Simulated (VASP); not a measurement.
# Si8HO16 (a cell with a defect) in VASP: a series of runs, part 2 of 2

VASP 6.6.1. The steps go on from the part before.

### 3 Single point, PBE+D4

The input, INCAR:

```
PREC     = Accurate       # precision mode
ENCUT    = 520            # plane-wave cutoff, eV
EDIFF    = 1E-6           # SCF threshold, eV
ISMEAR   = 0              # smearing method
SIGMA    = 0.02           # smearing width, eV
LREAL    = Auto         
LASPH    = T              # aspherical terms in the spheres
NELM     = 120            # most SCF steps
ALGO     = Normal         # electronic algorithm
ISIF     = 2              # what is computed and relaxed
LWAVE    = F              # write WAVECAR
LCHARG   = T              # write CHGCAR
GGA      = PE             # functional
IVDW     = 13             # dispersion correction
LELF     = T              # ELF
LVHAR    = T            
NBANDS   = 160            # bands
GGA_COMPAT= F
```

The input, KPOINTS:

```
regular mesh
0
Gamma
  1 1 2
```

The input, POSCAR:

```
Si8HO16
1.0
    9.9640000000      0.0000000000      0.0000000000
    0.0000000000      9.9640000000      0.0000000000
    0.0000000000      0.0000000000      6.9630000000
Si O H
16 32 2
Direct
    0.1506395200      0.1506395200      0.0000000000
    0.0974646900      0.3987570900      0.2640236700
    0.3527322600      0.3527322600      0.5000000000
    0.3987570900      0.0974646900      0.7359763300
    0.1464893500      0.6403929100      0.9962370800
    0.0944306000      0.8908652200      0.2390843400
    0.3422302600      0.8391275300      0.4956481500
    0.4025021700      0.5948549500      0.7580892000
    0.6403929100      0.1464893500      0.0037629200
    0.5948549500      0.4025021700      0.2419108000
    0.8391275300      0.3422302600      0.5043518500
    0.8908652200      0.0944306000      0.7609156600
    0.6561097000      0.6561097000      0.0000000000
    0.5955967400      0.9005644700      0.2558786800
    0.8484063400      0.8484063400      0.5000000000
    0.9005644700      0.5955967400      0.7441213200
    0.1287337500      0.0421453200      0.1696319400
    0.1957050700      0.3798273300      0.4487402100
    0.3929239100      0.4392111100      0.6897039500
    0.3001828800      0.1375242500      0.9119246200
    0.3798273300      0.1957050700      0.5512597900
    0.4392111100      0.3929239100      0.3102960500
    0.1375242500      0.3001828800      0.0880753800
    0.0421453200      0.1287337500      0.8303680600
    0.1080272300      0.5514782000      0.1840836800
    0.1888087100      0.8493861700      0.4195847900
    0.3691822200      0.9440088500      0.6701061500
    0.3041032900      0.6205297500      0.9412935800
    0.3632761600      0.6879190100      0.5755260600
    0.4418169200      0.8667509400      0.3154064800
    0.1183202500      0.7959686700      0.0526693000
    0.0575679600      0.6025790300      0.8076677700
    0.6025790300      0.0575679600      0.1923322300
    0.6879190100      0.3632761600      0.4244739400
    0.8667509400      0.4418169200      0.6845935200
    0.7959686700      0.1183202500      0.9473307000
    0.8493861700      0.1888087100      0.5804152100
    0.9440088500      0.3691822200      0.3298938500
    0.6205297500      0.3041032900      0.0587064200
    0.5514782000      0.1080272300      0.8159163200
    0.6260982400      0.5562391700      0.1791672500
    0.6921367100      0.8720022700      0.4401481500
    0.8841265000      0.9396707800      0.6872777900
    0.8100544500      0.6379962700      0.9285106600
    0.8720022700      0.6921367100      0.5598518500
    0.9396707800      0.8841265000      0.3127222100
    0.6379962700      0.8100544500      0.0714893400
    0.5562391700      0.6260982400      0.8208327500
    0.1195079100      0.1250269000      0.5715906500
    0.1250269000      0.1195079100      0.4284093500
```

Potentials or basis: VASP PAW PBE potentials, release 64 (Si, O, H).

Command:

```
> cat potpaw_PBE.64/Si/POTCAR potpaw_PBE.64/O/POTCAR potpaw_PBE.64/H/POTCAR > POTCAR
> mpirun -np 1 vasp_std > vasp.out
```

OUTCAR:

```text
PREC = Accurate
   ENCUT = 520
   EDIFF = 1E-6
   ISMEAR = 0
   LREAL = Auto
   LASPH = T
   NELM = 120
   ISIF = 2
   GGA = PE
   IVDW = 13

 ion  position               nearest neighbor table
   1  0.151  0.151  0.000-  17 1.62  24 1.62  23 1.62  20 1.62   2 3.13   4 3.13   6 3.13  12 3.13

   2  0.097  0.399  0.264-  23 1.62  38 1.62  25 1.62  18 1.63   3 3.06   5 3.08  11 3.12   1 3.13

   3  0.353  0.353  0.500-  19 1.63  22 1.63  21 1.63  18 1.63   8 3.05  10 3.05   2 3.06   4 3.06
[... 626 lines left out ...]
  Total       2.19467     2.19467    -2.78717     0.36362     0.31848    -0.31848
  in kB       5.08647     5.08647    -6.45967     0.84274     0.73811    -0.73811
  external pressure =        1.24 kB  Pullay stress =        0.00 kB

 VOLUME and BASIS-vectors are now :
 -----------------------------------------------------------------------------
  energy-cutoff  :      520.00
  volume of cell :      691.30
      direct lattice vectors                 reciprocal lattice vectors
     9.964000000  0.000000000  0.000000000     0.100361301  0.000000000  0.000000000
     0.000000000  9.964000000  0.000000000     0.000000000  0.100361301  0.000000000
     0.000000000  0.000000000  6.963000000     0.000000000  0.000000000  0.143616257

 POSITION                                       TOTAL-FORCE (eV/Angst)
 -----------------------------------------------------------------------------------
      1.50097      1.50097      0.00000         0.158949      0.158949      0.000000
      0.97114      3.97322      1.83840        -0.033426      0.050453      0.103523
      3.51462      3.51462      3.48150        -0.048672     -0.048672      0.000000
      3.97322      0.97114      5.12460         0.050453     -0.033426     -0.103523
      1.45962      6.38087      6.93680         0.039375      0.003743     -0.018049
      0.94091      8.87658      1.66474        -0.076201     -0.117377      0.103980
[... 42 lines left out ...]
      1.19078      1.24577      3.97999         0.237371     -0.245872     -4.330062
      1.24577      1.19078      2.98301        -0.245872      0.237371      4.330062
 -----------------------------------------------------------------------------------
    total drift:                                0.011288      0.011288     -0.000000

  FREE ENERGIE OF THE ION-ELECTRON SYSTEM (eV)
  ---------------------------------------------------
  free  energy   TOTEN  =      -392.4129841253 eV

  energy  without entropy=     -392.4129841253  energy(sigma->0) =     -392.41298413
```

Wall time 14 min (1 thread of Oxide Virtual Turin-like, shared host); peak memory 0.71 GiB.

What came out:

```
Free energy                : -392.4130 eV
Pressure                   : 0.1 GPa
Largest force              : 4.344 eV/Å
Band gap on the k mesh     : 5.47 eV
Dispersion energy per atom : -0.146 eV
```

Forces in eV/Å, atoms in the order of the input:
```
Si   0.159  0.159  0.000
Si  -0.033  0.050  0.104
Si  -0.049 -0.049  0.000
Si   0.050 -0.033 -0.104
Si   0.039  0.004 -0.018
Si  -0.076 -0.117  0.104
Si  -0.052 -0.033  0.016
Si   0.032 -0.049  0.002
Si   0.004  0.039  0.018
Si  -0.049  0.032 -0.002
Si  -0.033 -0.052 -0.016
Si  -0.117 -0.076 -0.104
Si   0.038  0.038  0.000
Si  -0.024  0.038  0.003
Si  -0.034 -0.034  0.000
Si   0.038 -0.024 -0.003
O    0.006  0.018 -0.072
O    0.018  0.058 -0.022
O    0.002  0.007  0.006
O   -0.049 -0.007  0.025
O    0.058  0.018  0.022
O    0.007  0.002 -0.006
O   -0.007 -0.049 -0.025
O    0.018  0.006  0.072
O    0.005  0.007 -0.015
O   -0.003 -0.022 -0.043
O    0.011 -0.009  0.006
O   -0.005  0.003  0.002
O    0.004  0.003  0.003
O    0.004  0.001  0.000
O   -0.002  0.039  0.007
O    0.001  0.004  0.004
O    0.004  0.001 -0.004
O    0.003  0.004 -0.003
O    0.001  0.004  0.000
O    0.039 -0.002 -0.007
O   -0.022 -0.003  0.043
O   -0.009  0.011 -0.006
O    0.003 -0.005 -0.002
O    0.007  0.005  0.015
O    0.002  0.001 -0.005
O    0.003 -0.001  0.001
O    0.001  0.010  0.021
O    0.002  0.001 -0.009
O   -0.001  0.003 -0.001
O    0.010  0.001 -0.021
O    0.001  0.002  0.009
O    0.001  0.002  0.005
H    0.237 -0.246 -4.330
H   -0.246  0.237  4.330
```

Caveat: the k points lie up to 0.63 Å⁻¹ apart.
